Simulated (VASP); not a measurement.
# MgCu2S2 in VASP: further runs

Runs on MgCu2S2. Level: PBE. Tasks: single point.

All numbers are computed with VASP 6.6.1; they aren't measurements. Logs are shortened: lines on timing, memory, paths and dates and some standing lists are left out, and cuts for length are marked.

### Step 1. The cell of the first run

The structure is trigonal, space group R3m (No. 160). Conventional cell: a = 3.881 Å, b = 3.881 Å, c = 20.359 Å, α = 90.00°, β = 90.00°, γ = 120.00°. Cu (site symmetry 3m) has 3 S at 2.24 Å within 3.0 Å. Cu (site symmetry 3m) has 4 S at 2.28 to 2.43 Å and 3 Mg at 3.07 Å within 3.1 Å. S (site symmetry 3m) has 4 Cu at 2.24 to 2.28 Å and 1 Mg at 2.40 Å within 3.0 Å. S (site symmetry 3m) has 3 Cu at 2.43 Å and 3 Mg at 2.53 Å within 3.2 Å. Mg (site symmetry 3m) has 4 S at 2.40 to 2.53 Å and 6 Cu at 3.07 to 3.20 Å within 3.3 Å.

### Step 2. Single point, PBE

The input, INCAR:

```
PREC = Accurate
ENCUT = 520
EDIFF = 1E-6
ISMEAR = -1
SIGMA = 0.05
LREAL = False
LASPH = True
NELM = 100
ALGO = Normal
ISIF = 2
LWAVE = False
LCHARG = True
GGA = PE
LELF = True
LVHAR = True
NBANDS = 26
```

The input, KPOINTS:

```
Automatic mesh
0
Gamma
  8 8 8
```

The input, POSCAR:

```
MgCu2S2
1.0
    1.9402985351      1.1202318815      6.7863209528
   -1.9402985351      1.1202318815      6.7863209528
    0.0000000000     -2.2404637631      6.7863209528
Cu S Mg
2 2 1
Direct
    0.1566984500      0.1566984500      0.1566984500
    0.6075769800      0.6075769800      0.6075769800
    0.4955714800      0.4955714800      0.4955714800
    0.9867535100      0.9867535100      0.9867535100
    0.3776062400      0.3776062400      0.3776062400
```

Potentials or basis: VASP PAW PBE potentials, release 64 (Cu, S, Mg).

Started as:

```sh
> cat potpaw_PBE.64/Cu/POTCAR potpaw_PBE.64/S/POTCAR potpaw_PBE.64/Mg/POTCAR > POTCAR
> mpirun -np 1 vasp_std > vasp.out
```

OUTCAR:

```text
PREC = Accurate
   ENCUT = 520
   EDIFF = 1E-6
   ISMEAR = -1
   LREAL = False
   LASPH = True
   NELM = 100
   ISIF = 2
   GGA = PE

 ion  position               nearest neighbor table
   1  0.157  0.157  0.157-   3 2.24   3 2.24   3 2.24   5 3.20   5 3.20   5 3.20
   2  0.608  0.608  0.608-   3 2.28   4 2.43   4 2.43   4 2.43   5 3.07   5 3.07   5 3.07
   3  0.496  0.496  0.496-   1 2.24   1 2.24   1 2.24   2 2.28   5 2.40
   4  0.987  0.987  0.987-   2 2.43   2 2.43   2 2.43   5 2.53   5 2.53   5 2.53
   5  0.378  0.378  0.378-   3 2.40   4 2.53   4 2.53   4 2.53   2 3.07   2 3.07   2 3.07   1 3.20
                             1 3.20   1 3.20

  LATTYP: Found a trigonal (rhomboedric) cell.
 ALAT       =     7.1465956894
 COS(alpha) =     0.8525758335

  Lattice vectors:

 A1 = (   1.9402985351,   1.1202318815,   6.7863209528)
 A2 = (  -1.9402985351,   1.1202318815,   6.7863209528)
 A3 = (   0.0000000000,  -2.2404637631,   6.7863209528)

Analysis of symmetry for initial positions (statically):
=====================================================================
 Subroutine PRICEL returns:
 Original cell was already a primitive cell.

 Routine SETGRP: Setting up the symmetry group for a
 trigonal (rhombohedral) supercell.

 Subroutine GETGRP returns: Found  6 space group operations
 (whereof  6 operations were pure point group operations)
 out of a pool of 12 trial point group operations.

The static configuration has the point symmetry C_3v.

Analysis of symmetry for dynamics (positions and initial velocities):
=====================================================================
 Subroutine PRICEL returns:
 Original cell was already a primitive cell.

 Routine SETGRP: Setting up the symmetry group for a
 trigonal (rhombohedral) supercell.

 Subroutine GETGRP returns: Found  6 space group operations
 (whereof  6 operations were pure point group operations)
 out of a pool of 12 trial point group operations.

The dynamic configuration has the point symmetry C_3v.

 Subroutine INISYM returns: Found  6 space group operations
 (whereof  6 operations are pure point group operations),
 and found     1 'primitive' translations

----------------------------------------------------------------------------------------

                                     Primitive cell

  volume of cell :      88.5038

  direct lattice vectors                    reciprocal lattice vectors
     1.940298535  1.120231882  6.786320953     0.257692304  0.148778721  0.049118416
    -1.940298535  1.120231882  6.786320953    -0.257692304  0.148778721  0.049118416
     0.000000000 -2.240463763  6.786320953     0.000000000 -0.297557442  0.049118416

  length of vectors
     7.146595689  7.146595689  7.146595689     0.301584234  0.301584234  0.301584234

  position of ions in fractional coordinates (direct lattice)
     0.156698450  0.156698450  0.156698450
     0.607576980  0.607576980  0.607576980
     0.495571480  0.495571480  0.495571480
     0.986753510  0.986753510  0.986753510
     0.377606240  0.377606240  0.377606240

  ion indices of the primitive-cell ions
   primitive index   ion index
                 1           1
                 2           2
                 3           3
                 4           4
                 5           5

----------------------------------------------------------------------------------------

 KPOINTS: Automatic mesh

Automatic generation of k-mesh.
 Grid dimensions read from file:
 generate k-points for:    8    8    8

 Generating k-lattice:

  Cartesian coordinates                     Fractional coordinates (reciprocal lattice)
     0.032211538  0.018597340  0.006139802     0.125000000 -0.000000000 -0.000000000
    -0.032211538  0.018597340  0.006139802    -0.000000000  0.125000000 -0.000000000
     0.000000000 -0.037194680  0.006139802    -0.000000000 -0.000000000  0.125000000

  Length of vectors
     0.037698029  0.037698029  0.037698029

  Shift w.r.t. Gamma in fractional coordinates (k-lattice)
     0.000000000  0.000000000  0.000000000

 Subroutine IBZKPT returns following result:
 ===========================================

 Found     65 irreducible k-points:

 Following reciprocal coordinates:
            Coordinates               Weight
  0.000000  0.000000  0.000000      1.000000
  0.125000  0.000000 -0.000000      6.000000
  0.250000  0.000000 -0.000000      6.000000
  0.375000  0.000000  0.000000      6.000000
  0.500000  0.000000 -0.000000      3.000000
  0.125000  0.125000 -0.000000      6.000000
[... 16 lines left out ...]
  0.250000  0.125000  0.125000      6.000000
  0.375000  0.125000  0.125000      6.000000
 [... further k-points ...]
   k-points           NKPTS =     65   k-points in BZ     NKDIM =     65   number of bands    NBANDS=     26
   number of dos      NEDOS =    301   number of ions     NIONS =      5
   total plane-waves  NPLWV = 157464
   dimension x,y,z NGX =    54 NGY =   54 NGZ =   54
   dimension x,y,z NGXF=   108 NGYF=  108 NGZF=  108
   ions per type =               2   2   1
   NGX,Y,Z   is equivalent  to a cutoff of  12.56, 12.56, 12.56 a.u.
   NGXF,Y,Z  is equivalent  to a cutoff of  25.12, 25.12, 25.12 a.u.
 SYSTEM =  unknown system
   PREC   = accura    normal or accurate (medium, high low for compatibility)
   ISTART =      0    job   : 0-new  1-cont  2-samecut
   ICHARG =      2    charge: 1-file 2-atom 10-const
   ISPIN  =      1    spin polarized calculation?
   LNONCOLLINEAR =      F non collinear calculations
   LSORBIT =      F    spin-orbit coupling
   LASPH  =      T    aspherical Exc in radial PAW
   ENCUT  =  520.0 eV  38.22 Ry    6.18 a.u.  13.29 13.29 13.29*2*pi/ulx,y,z
   NELM   =    100;   NELMIN=  2; NELMDL= -5     # of ELM steps
   EDIFF  = 0.1E-05   stopping-criterion for ELM
   LREAL  =      F    real-space projection
   EDIFFG = 0.1E-04   stopping-criterion for IOM
   NSW    =      0    number of steps for IOM
   IBRION =     -1    ionic relax: 0-MD 1-quasi-New 2-CG
   NFREE  =      0    steps in history (QN), initial steepest desc. (CG)
   ISIF   =      2    stress and relaxation
   ISYM   =      2    0-nonsym 1-usesym 2-fastsym
   POTIM  = 0.5000    time-step for ionic-motion
   TEBEG  =    0.0;   TEEND  =   0.0 temperature during run
   PSTRESS=    0.0 pullay stress
   NELECT =      36.0000    total number of electrons
   NUPDOWN=      -1.0000    fix difference up-down
   EMIN   =  10.00;   EMAX   =-10.00  energy-range for DOS
   EFERMI =   0.00;   METHOD = LEGACY
   ISMEAR =    -1;   SIGMA  =   0.05  broadening in eV -4-tet -1-fermi 0-gaus
   EFERMI_NEDOS =   21; number of points for ismear=-14 and -15
   IALGO  =     38    algorithm
   IMIX   =      4    mixing-type and parameters
     AMIX     =   0.40;   BMIX     =  1.00
     AMIX_MAG =   1.60;   BMIX_MAG =  1.00
  volume/ion in A,a.u.               =      17.70       119.45
  Fermi-wavevector in a.u.,A,eV,Ry     =   1.212984  2.292207 20.018652  1.471329
  Thomas-Fermi vector in A             =   2.348450
   LORBIT       =      0    0 simple, 1 ext, 2 COOP (PROOUT), +10 PAW based schemes
   GGA     = PE    functional components
   LHFCALC =     F    Hartree Fock is set to
   AEXX    =    0.0000 exact exchange contribution
   IVDW    =     0    specifies the selected vdW correction
   LEPSILON=     F    determine dielectric tensor
   LRPA    =     F    only Hartree local field effects (RPA)
 non-spin polarized calculation
  energy-cutoff  :      520.00
  volume of cell :       88.50
 maximum number of plane-waves:      2407
 NGX is ok and might be reduce to    54
   NGX = 27   NGY = 27   NGZ = 27

 number of electron      36.0000000 magnetization

 Free energy of the ion-electron system (eV)
  ---------------------------------------------------
  ext. energy  EPLUGINS =         0.00000000
  ---------------------------------------------------
  free energy    TOTEN  =       -19.93120738 eV

  energy without entropy =      -19.92952553  energy(sigma->0) =      -19.93036646

 E-fermi :   5.6785     XC(G=0):  -9.9059

 val. band max:        5.6304658495   @ k =   0.0000   0.0000   0.0000
 cond. band min:       5.8247993808   @ k =   0.2500   0.2500   0.2500
 fundamental gap:      0.1943335313
 Fermi energy:         5.6785037535

 k-point     1 :       0.0000    0.0000    0.0000
  band No.  band energies     occupation
      1      -9.3337      2.00000
      2      -8.6125      2.00000
      3      -1.1933      2.00000
      4       0.6232      2.00000
      5       0.6232      2.00000
      6       0.7709      2.00000
[... 18 lines left out ...]
     25      11.1730      0.00000
     26      11.2286      0.00000

 k-point     2 :       0.1250    0.0000   -0.0000
  band No.  band energies     occupation
      1      -9.2351      2.00000
      2      -8.5515      2.00000
      3      -1.0613      2.00000
      4       0.3536      2.00000
      5       0.4474      2.00000
      6       0.6551      2.00000
[... 18 lines left out ...]
     25      11.4287      0.00000
     26      11.5737      0.00000

 k-point     3 :       0.2500    0.0000   -0.0000
  band No.  band energies     occupation
      1      -8.9722      2.00000
      2      -8.4042      2.00000
      3      -0.7075      2.00000
      4      -0.4672      2.00000
      5      -0.0176      2.00000
      6       0.6303      2.00000
[... 18 lines left out ...]
     25      11.2562      0.00000
     26      12.0678      0.00000

 k-point     4 :       0.3750    0.0000    0.0000
  band No.  band energies     occupation
      1      -8.6531      2.00000
      2      -8.2708      2.00000
      3      -1.2349      2.00000
      4      -0.4922      2.00000
      5      -0.2304      2.00000
      6       0.5588      2.00000
[... 18 lines left out ...]
     25      12.0523      0.00000
     26      12.4583      0.00000
[... 496 lines left out ...]
      1      -9.3165      2.00000
      2      -8.6363      2.00000
      3      -1.1219      2.00000
      4       0.6201      2.00000
      5       0.6201      2.00000
      6       0.7757      2.00000
[... 18 lines left out ...]
     25      11.2084      0.00000
     26      11.2084      0.00000

 k-point    23 :       0.2500    0.1250    0.1250
  band No.  band energies     occupation
      1      -9.2079      2.00000
      2      -8.5881      2.00000
      3      -0.9569      2.00000
      4       0.3282      2.00000
      5       0.4421      2.00000
      6       0.6382      2.00000
[... 18 lines left out ...]
     25      11.2563      0.00000
     26      11.6370      0.00000

 k-point    24 :       0.3750    0.1250    0.1250
  band No.  band energies     occupation
      1      -8.9398      2.00000
      2      -8.4452      2.00000
      3      -0.7051      2.00000
      4      -0.3820      2.00000
      5      -0.0190      2.00000
      6       0.6201      2.00000
[... 18 lines left out ...]
     25      11.1624      0.00000
     26      11.9633      0.00000

 [... further k-points ...]

------------------------ aborting loop because EDIFF is reached ----------------------------------------

  FORCE on cell =-STRESS in cart. coord.  units (eV):
  Direction    XX          YY          ZZ          XY          YZ          ZX
  --------------------------------------------------------------------------------------
  -------------------------------------------------------------------------------------
  Total        0.3822829      0.3822829      0.3323046      0.0000000     -0.0000000      0.0000000
  in kB        6.9204347      6.9204347      6.0156815      0.0000000     -0.0000000      0.0000000
  external PRESSURE =       6.6188503 kB  Pullay stress =       0.0000000 kB

 VOLUME and BASIS-vectors are now :
 -----------------------------------------------------------------------------
  energy-cutoff  :      520.00
  volume of cell :       88.50
      direct lattice vectors                 reciprocal lattice vectors
     1.940298535  1.120231882  6.786320953     0.257692304  0.148778721  0.049118416
    -1.940298535  1.120231882  6.786320953    -0.257692304  0.148778721  0.049118416
     0.000000000 -2.240463763  6.786320953     0.000000000 -0.297557442  0.049118416

 POSITION                                       TOTAL-FORCE (eV/Angst)
 -----------------------------------------------------------------------------------
      0.00000     -0.00000      3.19022         0.000000     -0.000000      0.047505
      0.00000     -0.00000     12.36964         0.000000      0.000000     -0.013346
      0.00000     -0.00000     10.08932         0.000000      0.000000     -0.031165
      0.00000     -0.00000     20.08928         0.000000     -0.000000      0.006156
      0.00000     -0.00000      7.68767         0.000000      0.000000     -0.009150
 -----------------------------------------------------------------------------------
    total drift:                               -0.000000     -0.000000      0.000229

  FREE ENERGIE OF THE ION-ELECTRON SYSTEM (eV)
  ---------------------------------------------------
  free  energy   TOTEN  =       -19.9312073804 eV

  energy  without entropy=      -19.9295255336  energy(sigma->0) =      -19.93036646
```

Run time: 9.1 min. Hardware: 1 thread of Intel Xeon Platinum 8488C (Sapphire Rapids), shared host; peak memory 0.48 GiB.

What came out:

```
Free energy            : -19.9312 eV
Pressure               : 0.7 GPa
Largest force          : 0.048 eV/Å
Band gap on the k mesh : zero (bands 18 and 19 overlap by 0.01 eV)
```

Forces in eV/Å, atoms in the order of the input:
```
Cu   0.000  0.000  0.048
Cu   0.000  0.000 -0.013
S    0.000  0.000 -0.031
S    0.000  0.000  0.006
Mg   0.000  0.000 -0.009
```

Levels at points of the mesh, in eV from the Fermi level:
| k point | band 15 | band 16 | band 17 | band 18 | band 19 | band 20 | band 21 | band 22 |
| --- | --- | --- | --- | --- | --- | --- | --- | --- |
| (0.00, 0.00, 0.00) | -1.64 | -1.61 | -0.30 | -0.05 | -0.05 | 1.52 | 3.82 | 3.82 |
| (0.50, 0.00, 0.00) | -2.31 | -2.22 | -1.94 | -1.72 | 1.33 | 2.34 | 3.05 | 3.29 |
| (0.50, 0.50, 0.00) | -2.33 | -2.11 | -1.79 | -1.60 | 0.65 | 0.90 | 2.54 | 4.12 |
| (0.50, 0.50, 0.50) | -1.59 | -1.59 | -0.10 | -0.10 | 0.49 | 1.72 | 3.81 | 4.11 |

With open d or f shells a metallic result of PBE can be an artefact of self-interaction; +U or a hybrid may open a gap.

(Continued in part 2 of 2.)
